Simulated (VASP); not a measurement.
# SiNi (Pnma) in VASP: single point with PBE

Aim: the single point of SiNi with PBE.

Program: VASP 6.6.1. These are calculated values, not measurements. Logs are shortened: lines on timing, memory, paths and dates and some standing lists are left out, and cuts for length are marked.

## (1) The cell of the first run

The structure is orthorhombic, space group Pnma (No. 62). The conventional cell has a = 5.173 Å, b = 3.338 Å, c = 5.605 Å, α = 90.00°, β = 90.00°, γ = 90.00°. Within 3.0 Å of Si (site symmetry m) lie 6 Ni at 2.28 to 2.40 Å and 2 Si at 2.66 Å. Ni (site symmetry m) has 6 Si at 2.28 to 2.40 Å and 4 Ni at 2.68 to 2.69 Å within 3.0 Å.

## (2) Single point, PBE

INCAR reads:

```
SYSTEM = SiNi
PREC = Accurate
ENCUT = 600
EDIFF = 1E-6
ISMEAR = 0
SIGMA = 0.1
LREAL = .FALSE.
LASPH = .TRUE.
NELM = 120
ALGO = Normal
ISIF = 2
LWAVE = .FALSE.
LCHARG = .FALSE.
GGA = PE
NBANDS = 38
GGA_COMPAT = .FALSE.
```

KPOINTS reads:

```
regular mesh
0
G
  12 18 10
  0 0 0
```

POSCAR reads:

```
SiNi
1.0
    5.1731000000      0.0000000000      0.0000000000
    0.0000000000      3.3381000000      0.0000000000
    0.0000000000      0.0000000000      5.6049000000
Si Ni
4 4
Direct
    0.3212800000      0.7500000000      0.0825000000
    0.1787200000      0.2500000000      0.5825000000
    0.8212800000      0.7500000000      0.4175000000
    0.6787200000      0.2500000000      0.9175000000
    0.0077900000      0.2500000000      0.1875200000
    0.4922100000      0.7500000000      0.6875200000
    0.5077900000      0.2500000000      0.3124800000
    0.9922100000      0.7500000000      0.8124800000
```

Potentials or basis: VASP PAW PBE potentials, release 64 (Si, Ni).

On the command line:

```sh
cat potpaw_PBE.64/Si/POTCAR potpaw_PBE.64/Ni/POTCAR > POTCAR
mpirun -np 1 vasp_std > vasp.out
```

OUTCAR:

```text
SYSTEM = SiNi
   PREC = Accurate
   ENCUT = 600
   EDIFF = 1E-6
   ISMEAR = 0
   LREAL = .FALSE.
   LASPH = .TRUE.
   NELM = 120
   ISIF = 2
   GGA = PE

 ion  position               nearest neighbor table
   1  0.321  0.750  0.083-   8 2.28   7 2.32   7 2.32   6 2.38   5 2.40   5 2.40   4 2.66   4 2.66

   2  0.179  0.250  0.583-   7 2.28   8 2.32   8 2.32   5 2.38   6 2.40   6 2.40   3 2.66   3 2.66

   3  0.821  0.750  0.417-   6 2.28   5 2.32   5 2.32   8 2.38   7 2.40   7 2.40   2 2.66   2 2.66

   4  0.679  0.250  0.917-   5 2.28   6 2.32   6 2.32   7 2.38   8 2.40   8 2.40   1 2.66   1 2.66

   5  0.008  0.250  0.188-   4 2.28   3 2.32   3 2.32   2 2.38   1 2.40   1 2.40   7 2.68   7 2.68
                             8 2.69   8 2.69
   6  0.492  0.750  0.688-   3 2.28   4 2.32   4 2.32   1 2.38   2 2.40   2 2.40   8 2.68   8 2.68
                             7 2.69   7 2.69
   7  0.508  0.250  0.312-   2 2.28   1 2.32   1 2.32   4 2.38   3 2.40   3 2.40   5 2.68   5 2.68
                             6 2.69   6 2.69
   8  0.992  0.750  0.812-   1 2.28   2 2.32   2 2.32   3 2.38   4 2.40   4 2.40   6 2.68   6 2.68
                             5 2.69   5 2.69

  LATTYP: Found a simple orthorhombic cell.
 ALAT       =     3.3381000000
 B/A-ratio  =     1.5497139091
 C/A-ratio  =     1.6790689314

  Lattice vectors:

 A1 = (   0.0000000000,  -3.3381000000,   0.0000000000)
 A2 = (   5.1731000000,   0.0000000000,   0.0000000000)
 A3 = (   0.0000000000,   0.0000000000,   5.6049000000)

Analysis of symmetry for initial positions (statically):
=====================================================================
 Subroutine PRICEL returns:
 Original cell was already a primitive cell.

 Routine SETGRP: Setting up the symmetry group for a
 simple orthorhombic supercell.

 Subroutine GETGRP returns: Found  8 space group operations
 (whereof  2 operations were pure point group operations)
 out of a pool of  8 trial point group operations.

The static configuration has the point symmetry S_2 .
 The point group associated with its full space group is D_2h.

Analysis of symmetry for dynamics (positions and initial velocities):
=====================================================================
 Subroutine PRICEL returns:
 Original cell was already a primitive cell.

 Routine SETGRP: Setting up the symmetry group for a
 simple orthorhombic supercell.

 Subroutine GETGRP returns: Found  8 space group operations
 (whereof  2 operations were pure point group operations)
 out of a pool of  8 trial point group operations.

The dynamic configuration has the point symmetry S_2 .
 The point group associated with its full space group is D_2h.

 Subroutine INISYM returns: Found  8 space group operations
 (whereof  2 operations are pure point group operations),
 and found     1 'primitive' translations

----------------------------------------------------------------------------------------

                                     Primitive cell

  volume of cell :      96.7872

  direct lattice vectors                    reciprocal lattice vectors
     5.173100000  0.000000000  0.000000000     0.193307688  0.000000000  0.000000000
     0.000000000  3.338100000  0.000000000     0.000000000  0.299571613  0.000000000
     0.000000000  0.000000000  5.604900000     0.000000000  0.000000000  0.178415315

  length of vectors
     5.173100000  3.338100000  5.604900000     0.193307688  0.299571613  0.178415315

  position of ions in fractional coordinates (direct lattice)
     0.321280000  0.750000000  0.082500000
     0.178720000  0.250000000  0.582500000
     0.821280000  0.750000000  0.417500000
     0.678720000  0.250000000  0.917500000
     0.007790000  0.250000000  0.187520000
     0.492210000  0.750000000  0.687520000
     0.507790000  0.250000000  0.312480000
     0.992210000  0.750000000  0.812480000

  ion indices of the primitive-cell ions
   primitive index   ion index
                 1           1
                 2           2
                 3           3
                 4           4
                 5           5
                 6           6
                 7           7
                 8           8

----------------------------------------------------------------------------------------

 KPOINTS: regular mesh

Automatic generation of k-mesh.
 Grid dimensions read from file:
 generate k-points for:   12   18   10

 Generating k-lattice:

  Cartesian coordinates                     Fractional coordinates (reciprocal lattice)
     0.016108974  0.000000000  0.000000000     0.083333333  0.000000000  0.000000000
     0.000000000  0.016642867  0.000000000     0.000000000  0.055555556  0.000000000
     0.000000000  0.000000000  0.017841532     0.000000000  0.000000000  0.100000000

  Length of vectors
     0.016108974  0.016642867  0.017841532

  Shift w.r.t. Gamma in fractional coordinates (k-lattice)
     0.000000000  0.000000000  0.000000000

 Subroutine IBZKPT returns following result:
 ===========================================

 Found    420 irreducible k-points:

 Following reciprocal coordinates:
            Coordinates               Weight
  0.000000  0.000000  0.000000      1.000000
  0.083333  0.000000  0.000000      2.000000
  0.166667  0.000000  0.000000      2.000000
  0.250000  0.000000  0.000000      2.000000
  0.333333  0.000000  0.000000      2.000000
  0.416667  0.000000  0.000000      2.000000
[... 16 lines left out ...]
  0.083333  0.166667  0.000000      4.000000
  0.166667  0.166667  0.000000      4.000000
 [... further k-points ...]
   k-points           NKPTS =    420   k-points in BZ     NKDIM =    420   number of bands    NBANDS=     38
   number of dos      NEDOS =    301   number of ions     NIONS =      8
   total plane-waves  NPLWV =  56448
   dimension x,y,z NGX =    42 NGY =   28 NGZ =   48
   dimension x,y,z NGXF=    84 NGYF=   56 NGZF=   96
   ions per type =               4   4
   NGX,Y,Z   is equivalent  to a cutoff of  13.50, 13.94, 14.24 a.u.
   NGXF,Y,Z  is equivalent  to a cutoff of  26.99, 27.89, 28.47 a.u.
 SYSTEM =  SiNi
   PREC   = accura    normal or accurate (medium, high low for compatibility)
   ISTART =      0    job   : 0-new  1-cont  2-samecut
   ICHARG =      2    charge: 1-file 2-atom 10-const
   ISPIN  =      1    spin polarized calculation?
   LNONCOLLINEAR =      F non collinear calculations
   LSORBIT =      F    spin-orbit coupling
   LASPH  =      T    aspherical Exc in radial PAW
   ENCUT  =  600.0 eV  44.10 Ry    6.64 a.u.  10.33  6.67 11.19*2*pi/ulx,y,z
   NELM   =    120;   NELMIN=  2; NELMDL= -5     # of ELM steps
   EDIFF  = 0.1E-05   stopping-criterion for ELM
   LREAL  =      F    real-space projection
   EDIFFG = 0.1E-04   stopping-criterion for IOM
   NSW    =      0    number of steps for IOM
   IBRION =     -1    ionic relax: 0-MD 1-quasi-New 2-CG
   NFREE  =      0    steps in history (QN), initial steepest desc. (CG)
   ISIF   =      2    stress and relaxation
   ISYM   =      2    0-nonsym 1-usesym 2-fastsym
   POTIM  = 0.5000    time-step for ionic-motion
   TEBEG  =    0.0;   TEEND  =   0.0 temperature during run
   PSTRESS=    0.0 pullay stress
   NELECT =      56.0000    total number of electrons
   NUPDOWN=      -1.0000    fix difference up-down
   EMIN   =  10.00;   EMAX   =-10.00  energy-range for DOS
   EFERMI =   0.00;   METHOD = LEGACY
   ISMEAR =     0;   SIGMA  =   0.10  broadening in eV -4-tet -1-fermi 0-gaus
   EFERMI_NEDOS =   21; number of points for ismear=-14 and -15
   IALGO  =     38    algorithm
   IMIX   =      4    mixing-type and parameters
     AMIX     =   0.40;   BMIX     =  1.00
     AMIX_MAG =   1.60;   BMIX_MAG =  1.00
  volume/ion in A,a.u.               =      12.10        81.64
  Fermi-wavevector in a.u.,A,eV,Ry     =   1.364158  2.577886 25.319466  1.860928
  Thomas-Fermi vector in A             =   2.490499
   LORBIT       =      0    0 simple, 1 ext, 2 COOP (PROOUT), +10 PAW based schemes
   GGA     = PE    functional components
   LHFCALC =     F    Hartree Fock is set to
   AEXX    =    0.0000 exact exchange contribution
   IVDW    =     0    specifies the selected vdW correction
   LEPSILON=     F    determine dielectric tensor
   LRPA    =     F    only Hartree local field effects (RPA)
 non-spin polarized calculation
 Gauss-broadening in eV      SIGMA  =   0.10
  energy-cutoff  :      600.00
  volume of cell :       96.79
 maximum number of plane-waves:      3260
 NGX is ok and might be reduce to    42

 number of electron      56.0000001 magnetization

 Free energy of the ion-electron system (eV)
  ---------------------------------------------------
  ext. energy  EPLUGINS =         0.00000000
  ---------------------------------------------------
  free energy    TOTEN  =       -47.59479921 eV

  energy without entropy =      -47.58393052  energy(sigma->0) =      -47.58936486

 E-fermi :  10.4474     XC(G=0): -12.2176

 val. band max:       10.4460589154   @ k =   0.1667   0.4444   0.1000
 cond. band min:      10.4509280479   @ k =   0.0000   0.3333   0.1000
 fundamental gap:      0.0048691325
 Fermi energy:        10.4474245637

 k-point     1 :       0.0000    0.0000    0.0000
  band No.  band energies     occupation
      1      -2.5636      2.00000
      2       0.7391      2.00000
      3       2.1014      2.00000
      4       2.5956      2.00000
      5       3.9296      2.00000
      6       4.3940      2.00000
[... 30 lines left out ...]
     37      16.8590      0.00000
     38      17.1811      0.00000

 k-point     2 :       0.0833    0.0000    0.0000
  band No.  band energies     occupation
      1      -2.5266      2.00000
      2       0.6668      2.00000
      3       2.1268      2.00000
      4       2.4293      2.00000
      5       4.2054      2.00000
      6       4.3356      2.00000
[... 30 lines left out ...]
     37      16.8665      0.00000
     38      16.9106      0.00000
[... 859 lines left out ...]
     37      16.1651      0.00000
     38      17.2297      0.00000

 k-point    24 :       0.1667    0.1667    0.0000
  band No.  band energies     occupation
      1      -2.0538      2.00000
      2       0.7329      2.00000
      3       2.4314      2.00000
      4       2.4715      2.00000
      5       4.3291      2.00000
      6       4.9306      2.00000
[... 30 lines left out ...]
     37      16.2003      0.00000
     38      17.1851      0.00000

 [... further k-points ...]

------------------------ aborting loop because EDIFF is reached ----------------------------------------

  FORCE on cell =-STRESS in cart. coord.  units (eV):
  Direction    XX          YY          ZZ          XY          YZ          ZX
  --------------------------------------------------------------------------------------
  -------------------------------------------------------------------------------------
  Total        1.0472790      1.0365988      1.0495490      0.0000000      0.0000000      0.0000000
  in kB       17.3362386     17.1594428     17.3738155      0.0000000      0.0000000      0.0000000
  external PRESSURE =      17.2898323 kB  Pullay stress =       0.0000000 kB

 VOLUME and BASIS-vectors are now :
 -----------------------------------------------------------------------------
  energy-cutoff  :      600.00
  volume of cell :       96.79
      direct lattice vectors                 reciprocal lattice vectors
     5.173100000  0.000000000  0.000000000     0.193307688  0.000000000  0.000000000
     0.000000000  3.338100000  0.000000000     0.000000000  0.299571613  0.000000000
     0.000000000  0.000000000  5.604900000     0.000000000  0.000000000  0.178415315

 POSITION                                       TOTAL-FORCE (eV/Angst)
 -----------------------------------------------------------------------------------
      1.66201      2.50357      0.46240        -0.000785      0.000000      0.029826
      0.92454      0.83452      3.26485         0.000785      0.000000      0.029826
      4.24856      2.50357      2.34005        -0.000785      0.000000     -0.029826
      3.51109      0.83452      5.14250         0.000785      0.000000     -0.029826
      0.04030      0.83452      1.05103         0.037368      0.000000      0.025309
      2.54625      2.50357      3.85348        -0.037368      0.000000      0.025309
      2.62685      0.83452      1.75142         0.037368     -0.000000     -0.025309
      5.13280      2.50357      4.55387        -0.037368     -0.000000     -0.025309
 -----------------------------------------------------------------------------------
    total drift:                                0.000000      0.000000     -0.000000

  FREE ENERGIE OF THE ION-ELECTRON SYSTEM (eV)
  ---------------------------------------------------
  free  energy   TOTEN  =       -47.5947992072 eV

  energy  without entropy=      -47.5839305158  energy(sigma->0) =      -47.58936486
```

Run time: 53 min. Hardware: 1 thread of Intel Xeon 8259CL, shared host; peak memory 1.3 GiB.

Results:

```yaml
Free_energy: -47.5948 eV
Pressure: 1.7 GPa
Largest_force: 0.045 eV/Å
Band_gap_on_the_k_mesh: zero (bands 28 and 29 overlap by 1.91 eV)
```

Forces in eV/Å, atoms in the order of the input:
```
Si  -0.001  0.000  0.030
Si   0.001  0.000  0.030
Si  -0.001  0.000 -0.030
Si   0.001  0.000 -0.030
Ni   0.037  0.000  0.025
Ni  -0.037  0.000  0.025
Ni   0.037  0.000 -0.025
Ni  -0.037  0.000 -0.025
```
